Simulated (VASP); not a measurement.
# PtSe2 (Cm) in VASP: single point with PBEsol

Aim: the single point of PtSe2 with PBEsol.

Everything below comes from runs of VASP 6.6.1. Logs are shortened: lines on timing, memory, paths and dates and some standing lists are left out, and cuts for length are marked.

### Step 1. The cell of the first run

The structure is monoclinic, space group Cm (No. 8). Conventional cell: a = 6.514 Å, b = 3.761 Å, c = 4.863 Å, α = 90.00°, β = 90.00°, γ = 90.00°. Within 3.2 Å of Pt (site symmetry m) lie 6 Se at 2.41 to 2.61 Å. Within 3.4 Å of Se (site symmetry m) lie 3 Pt at 2.50 to 2.61 Å and 6 Se at 3.18 to 3.34 Å. Within 3.2 Å of Se (site symmetry m) lie 3 Pt at 2.41 to 2.53 Å and 3 Se at 3.18 Å.

### Step 2. Single point, PBEsol

Contents of INCAR:

```
SYSTEM = PtSe2
  PREC = Accurate
  ENCUT = 520
  EDIFF = 1E-6
  ISMEAR = 0
  SIGMA = 0.15
  LREAL = .FALSE.
  LASPH = .TRUE.
  NELM = 80
  ALGO = Fast
  ISIF = 2
  LWAVE = .FALSE.
  LCHARG = .FALSE.
  GGA = PS
  NBANDS = 18
```

Contents of KPOINTS:

```
regular mesh
0
G
  12 12 10
  0 0 0
```

Contents of POSCAR:

```
PtSe2
1.0
    3.7607249071      0.0000000000      0.0000000000
   -1.8803624535      3.2568833062      0.0000000000
    0.0000000000      0.0000000000      4.8633103101
Pt Se
1 2
Direct
    0.0265153675      0.0132576838     -0.0103678585
    0.3333333333      0.6666666667      0.2606754608
    0.6666666667      0.3333333333      0.7393245392
```

Potentials or basis: VASP PAW PBE potentials, release 64 (Pt, Se).

Command:

```sh
$ cat potpaw_PBE.64/Pt/POTCAR potpaw_PBE.64/Se/POTCAR > POTCAR
$ mpirun -np 1 vasp_std > vasp.out
```

OUTCAR:

```text
SYSTEM = PtSe2
   PREC = Accurate
   ENCUT = 520
   EDIFF = 1E-6
   ISMEAR = 0
   LREAL = .FALSE.
   LASPH = .TRUE.
   NELM = 80
   ISIF = 2
   GGA = PS

 ion  position               nearest neighbor table
   1  0.027  0.013  0.990-   3 2.41   2 2.50   2 2.50   3 2.53   3 2.53   2 2.61
   2  0.333  0.667  0.261-   1 2.50   1 2.50   1 2.61
   3  0.667  0.333  0.739-   1 2.41   1 2.53   1 2.53

  LATTYP: Found a hexagonal cell.
 ALAT       =     3.7607249071
 C/A-ratio  =     1.2931842744

  Lattice vectors:

 A1 = (   3.7607249071,   0.0000000000,   0.0000000000)
 A2 = (  -1.8803624535,   3.2568833062,   0.0000000000)
 A3 = (   0.0000000000,   0.0000000000,   4.8633103101)

Analysis of symmetry for initial positions (statically):
=====================================================================
 Subroutine PRICEL returns:
 Original cell was already a primitive cell.

 Routine SETGRP: Setting up the symmetry group for a
 hexagonal supercell.

 Subroutine GETGRP returns: Found  2 space group operations
 (whereof  2 operations were pure point group operations)
 out of a pool of 24 trial point group operations.

The static configuration has the point symmetry C_1h.

Analysis of symmetry for dynamics (positions and initial velocities):
=====================================================================
 Subroutine PRICEL returns:
 Original cell was already a primitive cell.

 Routine SETGRP: Setting up the symmetry group for a
 hexagonal supercell.

 Subroutine GETGRP returns: Found  2 space group operations
 (whereof  2 operations were pure point group operations)
 out of a pool of 24 trial point group operations.

The dynamic configuration has the point symmetry C_1h.

 Subroutine INISYM returns: Found  2 space group operations
 (whereof  2 operations are pure point group operations),
 and found     1 'primitive' translations

----------------------------------------------------------------------------------------

                                     Primitive cell

  volume of cell :      59.5670

  direct lattice vectors                    reciprocal lattice vectors
     3.760724907  0.000000000  0.000000000     0.265906182  0.153521006  0.000000000
    -1.880362454  3.256883306  0.000000000     0.000000000  0.307042011  0.000000000
     0.000000000  0.000000000  4.863310310     0.000000000  0.000000000  0.205621261

  length of vectors
[... 84 lines left out ...]
   EDIFF  = 0.1E-05   stopping-criterion for ELM
   LREAL  =      F    real-space projection
   EDIFFG = 0.1E-04   stopping-criterion for IOM
   NSW    =      0    number of steps for IOM
   IBRION =     -1    ionic relax: 0-MD 1-quasi-New 2-CG
   NFREE  =      0    steps in history (QN), initial steepest desc. (CG)
   ISIF   =      2    stress and relaxation
   ISYM   =      2    0-nonsym 1-usesym 2-fastsym
   POTIM  = 0.5000    time-step for ionic-motion
   TEBEG  =    0.0;   TEEND  =   0.0 temperature during run
   PSTRESS=    0.0 pullay stress
   NELECT =      22.0000    total number of electrons
   NUPDOWN=      -1.0000    fix difference up-down
   EMIN   =  10.00;   EMAX   =-10.00  energy-range for DOS
   EFERMI =   0.00;   METHOD = LEGACY
   ISMEAR =     0;   SIGMA  =   0.15  broadening in eV -4-tet -1-fermi 0-gaus
   EFERMI_NEDOS =   21; number of points for ismear=-14 and -15
   IALGO  =     68    algorithm
   IMIX   =      4    mixing-type and parameters
     AMIX     =   0.40;   BMIX     =  1.00
     AMIX_MAG =   1.60;   BMIX_MAG =  1.00
  volume/ion in A,a.u.               =      19.86       133.99
  Fermi-wavevector in a.u.,A,eV,Ry     =   1.174574  2.219623 18.770933  1.379625
  Thomas-Fermi vector in A             =   2.310969
   LORBIT       =      0    0 simple, 1 ext, 2 COOP (PROOUT), +10 PAW based schemes
   GGA     = PS    functional components
   LHFCALC =     F    Hartree Fock is set to
   AEXX    =    0.0000 exact exchange contribution
   IVDW    =     0    specifies the selected vdW correction
   LEPSILON=     F    determine dielectric tensor
   LRPA    =     F    only Hartree local field effects (RPA)
 non-spin polarized calculation
 RMM-DIIS sequential band-by-band and
 Gauss-broadening in eV      SIGMA  =   0.15
  energy-cutoff  :      520.00
  volume of cell :       59.57
 maximum number of plane-waves:      1623
   NGX = 13   NGY = 13   NGZ = 19

 number of electron      22.0000000 magnetization

 Free energy of the ion-electron system (eV)
  ---------------------------------------------------
  ext. energy  EPLUGINS =         0.00000000
  ---------------------------------------------------
  free energy    TOTEN  =       -15.83485367 eV

  energy without entropy =      -15.82617480  energy(sigma->0) =      -15.83051424

 E-fermi :   6.5446     XC(G=0): -10.9577

 val. band max:        6.5434666208   @ k =   0.0000   0.3333   0.3000
 cond. band min:       6.5475372664   @ k =  -0.1667   0.0000   0.3000
 fundamental gap:      0.0040706456
 Fermi energy:         6.5446019900

 k-point     1 :       0.0000    0.0000    0.0000
  band No.  band energies     occupation
      1      -9.1633      2.00000
      2      -6.0945      2.00000
      3      -0.6219      2.00000
      4       0.1947      2.00000
      5       0.2166      2.00000
      6       2.6445      2.00000
[... 481 lines left out ...]
      5       1.1418      2.00000
      6       1.6541      2.00000
[... 10 lines left out ...]
     17      14.9374      0.00000
     18      15.4318      0.00000

 [... further k-points ...]

------------------------ aborting loop because EDIFF is reached ----------------------------------------

  FORCE on cell =-STRESS in cart. coord.  units (eV):
  Direction    XX          YY          ZZ          XY          YZ          ZX
  --------------------------------------------------------------------------------------
  -------------------------------------------------------------------------------------
  Total        0.3799160      0.1784283      0.1810332      0.1744934     -0.1306817     -0.2263468
  in kB       10.2186231      4.7991979      4.8692618      4.6933599     -3.5149536     -6.0880636
  external PRESSURE =       6.6290276 kB  Pullay stress =       0.0000000 kB

 VOLUME and BASIS-vectors are now :
 -----------------------------------------------------------------------------
  energy-cutoff  :      520.00
  volume of cell :       59.57
      direct lattice vectors                 reciprocal lattice vectors
     3.760724907  0.000000000  0.000000000     0.265906182  0.153521006  0.000000000
    -1.880362454  3.256883306  0.000000000     0.000000000  0.307042011  0.000000000
     0.000000000  0.000000000  4.863310310     0.000000000  0.000000000  0.205621261

 POSITION                                       TOTAL-FORCE (eV/Angst)
 -----------------------------------------------------------------------------------
      0.07479      0.04318      4.81289        -1.121720     -0.647625      0.783410
     -0.00000      2.17126      1.26775         0.457305      0.264025     -0.301285
      1.88036      1.08563      3.59556         0.664415      0.383600     -0.482125
 -----------------------------------------------------------------------------------
    total drift:                               -0.000362     -0.000209      0.000062

  FREE ENERGIE OF THE ION-ELECTRON SYSTEM (eV)
  ---------------------------------------------------
  free  energy   TOTEN  =       -15.8348536746 eV

  energy  without entropy=      -15.8261748028  energy(sigma->0) =      -15.83051424
```

Wall time 6.6 min (1 thread of Oxide Virtual Turin-like, shared host); peak memory 0.48 GiB.

Results:

| Quantity | Value |
| --- | --- |
| Free energy | -15.8349 eV |
| Pressure | 0.7 GPa |
| Largest force | 1.514 eV/Å |
| Band gap on the k mesh | zero (bands 11 and 12 overlap by 0.71 eV) |

Forces on the atoms (eV/Å):
```
Pt  -1.122 -0.648  0.783
Se   0.457  0.264 -0.301
Se   0.664  0.384 -0.482
```

Levels at points of the mesh, in eV from the Fermi level:
| k point | band 8 | band 9 | band 10 | band 11 | band 12 | band 13 | band 14 | band 15 |
| --- | --- | --- | --- | --- | --- | --- | --- | --- |
| (0.00, 0.00, 0.00) | -2.49 | -0.95 | -0.92 | 0.63 | 1.20 | 1.31 | 3.31 | 4.08 |
| (0.50, 0.00, 0.00) | -3.69 | -3.38 | -3.28 | -2.88 | 0.52 | 2.48 | 4.92 | 6.02 |
| (0.00, 0.50, 0.00) | -3.70 | -3.35 | -3.27 | -2.86 | 0.55 | 2.47 | 4.89 | 6.04 |
| (0.00, 0.00, 0.50) | -2.90 | -1.73 | -1.57 | -1.50 | 2.33 | 2.34 | 4.90 | 6.32 |
| (0.50, 0.00, 0.50) | -3.41 | -3.10 | -2.69 | -1.13 | 0.74 | 1.48 | 4.79 | 4.82 |
| (0.00, 0.50, 0.50) | -3.42 | -3.19 | -2.52 | -1.10 | 0.70 | 1.46 | 4.80 | 4.89 |

Caveat: the cell differs from its parent crystal (all Pt atoms moved -0.100 Å, as atom 1 towards its neighbour atom 2 (Se) at 2.514 Å); the PAW data sets were made with another functional, which shifts forces and pressure a little; spin-orbit coupling is left out, which moves the levels of the heavy elements.
